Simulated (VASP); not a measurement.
# Ta2Si (P1) in VASP: single point with PBEsol

Aim: the single point of Ta2Si with PBEsol.

Everything below comes from runs of VASP 6.6.1. Logs are shortened: lines on timing, memory, paths and dates and some standing lists are left out, and cuts for length are marked.

### Step 1. The cell of the first run

The typed cell holds 6 atoms: a = 5.044 Å, b = 5.044 Å, c = 5.044 Å, α = 104.50°, β = 104.50°, γ = 119.95°.

### Step 2. Single point, PBEsol

The input, INCAR:

```
SYSTEM = Ta2Si
PREC     = Accurate       ! precision mode
ENCUT    = 520            ! plane-wave cutoff, eV
EDIFF    = 1E-6           ! SCF threshold, eV
ISMEAR   = 0              ! smearing method
SIGMA    = 0.05           ! smearing width, eV
LREAL    = .False.        ! projectors in reciprocal space
LASPH    = .True.         ! aspherical terms in the spheres
NELM     = 100            ! most SCF steps
ALGO     = Fast           ! electronic algorithm
ISIF     = 2              ! what is computed and relaxed
LWAVE    = .False.        ! write WAVECAR
LCHARG   = .False.        ! write CHGCAR
GGA      = PS             ! functional
NBANDS   = 35             ! bands
```

The input, KPOINTS:

```
Automatic mesh
0
Gamma
  10 10 10
  0 0 0
```

The input, POSCAR:

```
Ta2Si
1.0
   -3.0877629443      3.0877629443      2.5236412193
    3.0877629443     -3.0877629443      2.5236412193
    3.0877629443      3.0877629443     -2.5236412193
Ta Si
4 2
Direct
    0.6635932100      0.8364067900      0.5000000000
    0.8364067900      0.3364067900      0.1728135800
    0.3375486914      0.1774954977      0.5188856386
    0.1635932100      0.6635932100      0.8271864200
    0.2500000000      0.2500000000      0.0000000000
    0.7500000000      0.7500000000      0.0000000000
```

Potentials or basis: VASP PAW PBE potentials, release 64 (Ta_pv, Si).

On the command line:

```sh
cat potpaw_PBE.64/Ta_pv/POTCAR potpaw_PBE.64/Si/POTCAR > POTCAR
mpirun -np 1 vasp_std > vasp.out
```

OUTCAR:

```text
SYSTEM = Ta2Si
   PREC = Accurate
   ENCUT = 520
   EDIFF = 1E-6
   ISMEAR = 0
   LREAL = .False.
   LASPH = .True.
   NELM = 100
   ISIF = 2
   GGA = PS

 ion  position               nearest neighbor table
   1  0.664  0.836  0.500-   5 2.63   5 2.63   6 2.63   6 2.63   3 2.91   3 2.91   3 2.92   2 3.23
                             4 3.23   4 3.23   2 3.23   4 3.27   2 3.27   4 3.27   2 3.27
   2  0.836  0.336  0.173-   6 2.63   5 2.63   5 2.63   6 2.63   4 2.86   4 2.94   4 2.94   3 3.22
                             1 3.23   1 3.23   3 3.25   1 3.27   1 3.27   3 3.29   3 3.30
   3  0.338  0.177  0.519-   5 2.54   6 2.55   6 2.68   5 2.69   1 2.91   1 2.91   1 2.92   4 3.18
                             4 3.21   2 3.22   4 3.23   2 3.25   2 3.29   2 3.30   4 3.37
   4  0.164  0.664  0.827-   6 2.63   5 2.63   5 2.63   6 2.63   2 2.86   2 2.94   2 2.94   3 3.18
                             3 3.21   3 3.23   1 3.23   1 3.23   1 3.27   1 3.27   3 3.37
   5  0.250  0.250  0.000-   6 2.52   6 2.52   3 2.54   1 2.63   1 2.63   2 2.63   4 2.63   2 2.63
                             4 2.63   3 2.69
   6  0.750  0.750  0.000-   5 2.52   5 2.52   3 2.55   1 2.63   1 2.63   4 2.63   2 2.63   4 2.63
                             2 2.63   3 2.68

  LATTYP: Found a body centered tetragonal cell.
 ALAT       =     6.1755258886
 C/A-ratio  =     0.8173040693

  Lattice vectors:

 A1 = (  -3.0877629443,   3.0877629443,   2.5236412193)
 A2 = (   3.0877629443,  -3.0877629443,   2.5236412193)
 A3 = (   3.0877629443,   3.0877629443,  -2.5236412193)

Analysis of symmetry for initial positions (statically):
=====================================================================
 Subroutine PRICEL returns:
 Original cell was already a primitive cell.

 Routine SETGRP: Setting up the symmetry group for a
 body centered tetragonal supercell.

 Subroutine GETGRP returns: Found  1 space group operations
 (whereof  1 operations were pure point group operations)
 out of a pool of 16 trial point group operations.

The static configuration has the point symmetry C_1 .

Analysis of symmetry for dynamics (positions and initial velocities):
=====================================================================
 Subroutine PRICEL returns:
 Original cell was already a primitive cell.

 Routine SETGRP: Setting up the symmetry group for a
 body centered tetragonal supercell.

 Subroutine GETGRP returns: Found  1 space group operations
 (whereof  1 operations were pure point group operations)
 out of a pool of 16 trial point group operations.

The dynamic configuration has the point symmetry C_1 .

 Subroutine INISYM returns: Found  1 space group operations
 (whereof  1 operations are pure point group operations),
 and found     1 'primitive' translations

----------------------------------------------------------------------------------------

                                     Primitive cell

  volume of cell :      96.2444

  direct lattice vectors                    reciprocal lattice vectors
    -3.087762944  3.087762944  2.523641219     0.000000000  0.161929529  0.198126420
     3.087762944 -3.087762944  2.523641219     0.161929529  0.000000000  0.198126420
     3.087762944  3.087762944 -2.523641219     0.161929529  0.161929529  0.000000000

  length of vectors
     5.043542902  5.043542902  5.043542902     0.255881322  0.255881322  0.229002936

  position of ions in fractional coordinates (direct lattice)
     0.663593210  0.836406790  0.500000000
     0.836406790  0.336406790  0.172813580
     0.337548691  0.177495498  0.518885639
     0.163593210  0.663593210  0.827186420
     0.250000000  0.250000000  0.000000000
     0.750000000  0.750000000  0.000000000

  ion indices of the primitive-cell ions
   primitive index   ion index
                 1           1
                 2           2
                 3           3
                 4           4
                 5           5
                 6           6

----------------------------------------------------------------------------------------

 KPOINTS: Automatic mesh

Automatic generation of k-mesh.
 Grid dimensions read from file:
 generate k-points for:   10   10   10

 Generating k-lattice:

  Cartesian coordinates                     Fractional coordinates (reciprocal lattice)
     0.000000000  0.016192953  0.019812642     0.100000000  0.000000000 -0.000000000
     0.016192953  0.000000000  0.019812642     0.000000000  0.100000000 -0.000000000
     0.016192953  0.016192953  0.000000000     0.000000000  0.000000000  0.100000000

  Length of vectors
     0.025588132  0.025588132  0.022900294

  Shift w.r.t. Gamma in fractional coordinates (k-lattice)
     0.000000000  0.000000000  0.000000000

 Subroutine IBZKPT returns following result:
 ===========================================

 Found    504 irreducible k-points:

 Following reciprocal coordinates:
            Coordinates               Weight
  0.000000  0.000000  0.000000      1.000000
  0.100000  0.000000 -0.000000      2.000000
  0.100000  0.000000 -0.100000      2.000000
  0.000000  0.100000 -0.100000      2.000000
  0.000000  0.100000 -0.000000      2.000000
  0.200000  0.000000 -0.000000      2.000000
[... 16 lines left out ...]
  0.200000  0.000000 -0.100000      2.000000
  0.100000  0.100000 -0.200000      2.000000
 [... further k-points ...]
   k-points           NKPTS =    504   k-points in BZ     NKDIM =    504   number of bands    NBANDS=     35
   number of dos      NEDOS =    301   number of ions     NIONS =      6
   total plane-waves  NPLWV =  64000
   dimension x,y,z NGX =    40 NGY =   40 NGZ =   40
   dimension x,y,z NGXF=    80 NGYF=   80 NGZF=   80
   ions per type =               4   2
   NGX,Y,Z   is equivalent  to a cutoff of  13.18, 13.18, 13.18 a.u.
   NGXF,Y,Z  is equivalent  to a cutoff of  26.37, 26.37, 26.37 a.u.
 SYSTEM =  Ta2Si
   PREC   = accura    normal or accurate (medium, high low for compatibility)
   ISTART =      0    job   : 0-new  1-cont  2-samecut
   ICHARG =      2    charge: 1-file 2-atom 10-const
   ISPIN  =      1    spin polarized calculation?
   LNONCOLLINEAR =      F non collinear calculations
   LSORBIT =      F    spin-orbit coupling
   LASPH  =      T    aspherical Exc in radial PAW
   ENCUT  =  520.0 eV  38.22 Ry    6.18 a.u.   9.38  9.38  9.38*2*pi/ulx,y,z
   NELM   =    100;   NELMIN=  2; NELMDL= -5     # of ELM steps
   EDIFF  = 0.1E-05   stopping-criterion for ELM
   LREAL  =      F    real-space projection
   EDIFFG = 0.1E-04   stopping-criterion for IOM
   NSW    =      0    number of steps for IOM
   IBRION =     -1    ionic relax: 0-MD 1-quasi-New 2-CG
   NFREE  =      0    steps in history (QN), initial steepest desc. (CG)
   ISIF   =      2    stress and relaxation
   ISYM   =      2    0-nonsym 1-usesym 2-fastsym
   POTIM  = 0.5000    time-step for ionic-motion
   TEBEG  =    0.0;   TEEND  =   0.0 temperature during run
   PSTRESS=    0.0 pullay stress
   NELECT =      52.0000    total number of electrons
   NUPDOWN=      -1.0000    fix difference up-down
   EMIN   =  10.00;   EMAX   =-10.00  energy-range for DOS
   EFERMI =   0.00;   METHOD = LEGACY
   ISMEAR =     0;   SIGMA  =   0.05  broadening in eV -4-tet -1-fermi 0-gaus
   EFERMI_NEDOS =   21; number of points for ismear=-14 and -15
   IALGO  =     68    algorithm
   IMIX   =      4    mixing-type and parameters
     AMIX     =   0.40;   BMIX     =  1.00
     AMIX_MAG =   1.60;   BMIX_MAG =  1.00
  volume/ion in A,a.u.               =      16.04       108.25
  Fermi-wavevector in a.u.,A,eV,Ry     =   1.333370  2.519705 24.189476  1.777876
  Thomas-Fermi vector in A             =   2.462234
   LORBIT       =      0    0 simple, 1 ext, 2 COOP (PROOUT), +10 PAW based schemes
   GGA     = PS    functional components
   LHFCALC =     F    Hartree Fock is set to
   AEXX    =    0.0000 exact exchange contribution
   IVDW    =     0    specifies the selected vdW correction
   LEPSILON=     F    determine dielectric tensor
   LRPA    =     F    only Hartree local field effects (RPA)
 non-spin polarized calculation
 RMM-DIIS sequential band-by-band and
 Gauss-broadening in eV      SIGMA  =   0.05
  energy-cutoff  :      520.00
  volume of cell :       96.24
 maximum number of plane-waves:      2618
 NGX is ok and might be reduce to    40
   NGX = 19   NGY = 19   NGZ = 19

 number of electron      52.0000001 magnetization

 Free energy of the ion-electron system (eV)
  ---------------------------------------------------
  ext. energy  EPLUGINS =         0.00000000
  ---------------------------------------------------
  free energy    TOTEN  =       -65.22189416 eV

  energy without entropy =      -65.21808997  energy(sigma->0) =      -65.21999207

 E-fermi :   7.4051     XC(G=0): -12.5259

 val. band max:        7.4045036876   @ k =  -0.3000  -0.3000   0.5000
 cond. band min:       7.4065852022   @ k =  -0.3000  -0.4000   0.3000
 fundamental gap:      0.0020815146
 Fermi energy:         7.4050529413

 k-point     1 :       0.0000    0.0000    0.0000
  band No.  band energies     occupation
      1     -27.1081      2.00000
      2     -27.0975      2.00000
      3     -27.0726      2.00000
      4     -27.0650      2.00000
      5     -27.0368      2.00000
      6     -27.0125      2.00000
[... 27 lines left out ...]
     34      11.7704      0.00000
     35      13.1638      0.00000

 k-point     2 :       0.1000    0.0000   -0.0000
  band No.  band energies     occupation
      1     -27.1298      2.00000
      2     -27.1202      2.00000
      3     -27.0786      2.00000
      4     -27.0354      2.00000
      5     -27.0149      2.00000
      6     -27.0115      2.00000
[... 27 lines left out ...]
     34      11.5562      0.00000
     35      12.6432      0.00000
[... 796 lines left out ...]
     34      11.5450      0.00000
     35      12.2735      0.00000

 k-point    24 :       0.1000    0.1000   -0.2000
  band No.  band energies     occupation
      1     -27.1538      2.00000
      2     -27.1449      2.00000
      3     -27.1003      2.00000
      4     -27.0239      2.00000
      5     -26.9864      2.00000
      6     -26.9715      2.00000
[... 27 lines left out ...]
     34      11.5482      0.00000
     35      12.8122      0.00000

 [... further k-points ...]

------------------------ aborting loop because EDIFF is reached ----------------------------------------

  FORCE on cell =-STRESS in cart. coord.  units (eV):
  Direction    XX          YY          ZZ          XY          YZ          ZX
  --------------------------------------------------------------------------------------
  -------------------------------------------------------------------------------------
  Total       -0.6422884     -2.5044159     -0.9690190      0.6013034      0.0218820     -0.0721857
  in kB      -10.6921535    -41.6909244    -16.1312257     10.0098774      0.3642695     -1.2016737
  external PRESSURE =     -22.8381012 kB  Pullay stress =       0.0000000 kB

 VOLUME and BASIS-vectors are now :
 -----------------------------------------------------------------------------
  energy-cutoff  :      520.00
  volume of cell :       96.24
      direct lattice vectors                 reciprocal lattice vectors
    -3.087762944  3.087762944  2.523641219     0.000000000  0.161929529  0.198126420
     3.087762944 -3.087762944  2.523641219     0.161929529  0.000000000  0.198126420
     3.087762944  3.087762944 -2.523641219     0.161929529  0.161929529  0.000000000

 POSITION                                       TOTAL-FORCE (eV/Angst)
 -----------------------------------------------------------------------------------
      2.07749      1.01027      2.52364         0.317454     -0.313978     -0.021800
     -1.01027      2.07749      2.52364         0.232746      0.054487     -0.025338
      1.10799      2.09640     -0.00969        -1.515144     -0.398095      0.123077
      4.09804      1.01027      0.00000        -0.030615     -0.013447     -0.029275
      0.00000      0.00000      1.26182         0.533441      0.363469     -0.332856
      0.00000      0.00000      3.78546         0.462118      0.307564      0.286192
 -----------------------------------------------------------------------------------
    total drift:                               -0.000034     -0.000104      0.000005

  FREE ENERGIE OF THE ION-ELECTRON SYSTEM (eV)
  ---------------------------------------------------
  free  energy   TOTEN  =       -65.2218941594 eV

  energy  without entropy=      -65.2180899748  energy(sigma->0) =      -65.21999207
```

It took 61 min on 1 thread of Oxide Virtual Turin-like, shared host; peak memory 1.2 GiB.

Results:

| Item | Value |
| --- | --- |
| Free energy | -65.2219 eV |
| Pressure | -2.3 GPa |
| Largest force | 1.571 eV/Å |
| Band gap on the k mesh | zero (bands 26 and 27 overlap by 0.76 eV) |

Forces on the atoms (eV/Å):
```
Ta   0.317 -0.314 -0.022
Ta   0.233  0.054 -0.025
Ta  -1.515 -0.398  0.123
Ta  -0.031 -0.013 -0.029
Si   0.533  0.363 -0.333
Si   0.462  0.308  0.286
```

Levels at points of the mesh, in eV from the Fermi level:
```
           k point  band 22  band 23  band 24  band 25  band 26  band 27  band 28  band 29  band 30  band 31
(0.00, 0.00, 0.00)    -2.46    -2.42    -1.99    -0.03     0.25     1.02     1.22     1.42     1.44     1.56
(0.50, 0.00, 0.00)    -2.02    -1.98    -1.91    -1.07    -1.04     0.62     0.78     1.79     1.90     2.73
(0.50, 0.00, 0.50)    -2.01    -1.94    -1.85    -1.12    -1.07     0.63     0.83     1.82     1.94     2.67
(0.00, 0.50, 0.50)    -2.01    -1.95    -1.91    -1.07    -1.02     0.60     0.78     1.79     1.90     2.71
(0.00, 0.50, 0.00)    -1.98    -1.93    -1.86    -1.12    -1.06     0.64     0.80     1.83     1.94     2.67
(0.50, 0.50, 0.00)    -2.04    -1.88    -1.42    -0.29     0.00     0.06     0.58     1.39     1.67     3.12
(0.00, 0.00, 0.50)    -2.12    -1.94    -1.48    -0.19     0.08     0.14     0.57     1.27     1.82     3.13
(0.50, 0.50, 0.50)    -1.35    -1.11    -1.08    -0.96    -0.90    -0.26     0.30     0.66     0.92     2.63
```

Caveat: the PAW data sets were made with another functional, which shifts forces and pressure a little; spin-orbit coupling is left out, which moves the levels of the heavy elements.
